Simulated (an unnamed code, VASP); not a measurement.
**Two plane-wave programs on Ga**

```xyz
4
Lattice="2.3108 -3.8729 0.0000 2.3108 3.8729 0.0000 0.0000 0.0000 4.5463" Properties=species:S:1:pos:R:3 pbc="T T T"
Ga    2.3108   -2.6662    0.3816
Ga    2.3108   -1.2067    2.6548
Ga    2.3108    2.6662    4.1647
Ga    2.3108    1.2067    1.8915
```

Alike in both runs: task single point; functional PBE; k mesh 8 × 8 × 7; occupations gaussian, width 0.6 eV; no spin polarisation.

|  | VASP | unnamed code |
| --- | --- | --- |
| version | VASP 6.6.1 | unnamed code |
| potentials or method | VASP PAW PBE potentials, release 64 (Ga_d) | plane waves (420 eV) with PAW, scalar-relativistic |
| plane-wave cutoff (eV) | 520 | 420 |
| valence electrons in the cell | 52 | 52 |

|  | VASP | unnamed code | unnamed code less VASP |
| --- | --- | --- | --- |
| pressure (GPa) | 0.3 | 0.2 | -0.16 |
| traceless stress, the component that is largest in VASP (GPa) | -0.16 | -0.17 | -0.012 |

With one functional, cell and mesh, what is left measures potentials, basis and numerics.

How long it took:

- unnamed code: 15 s of wall time on 1 thread of an Intel Xeon Platinum 8259CL (Skylake/Cascade Lake), started by `dft run input.yaml --threads 1 --pin off --max-ram 3584MiB --backend cpu --events-out ev --progress --plain --runs-dir out`.

Each time is that of a single run on a host shared with other jobs, which can slow it. A run may also have computed things that aren't shown. The unnamed code was a development build.
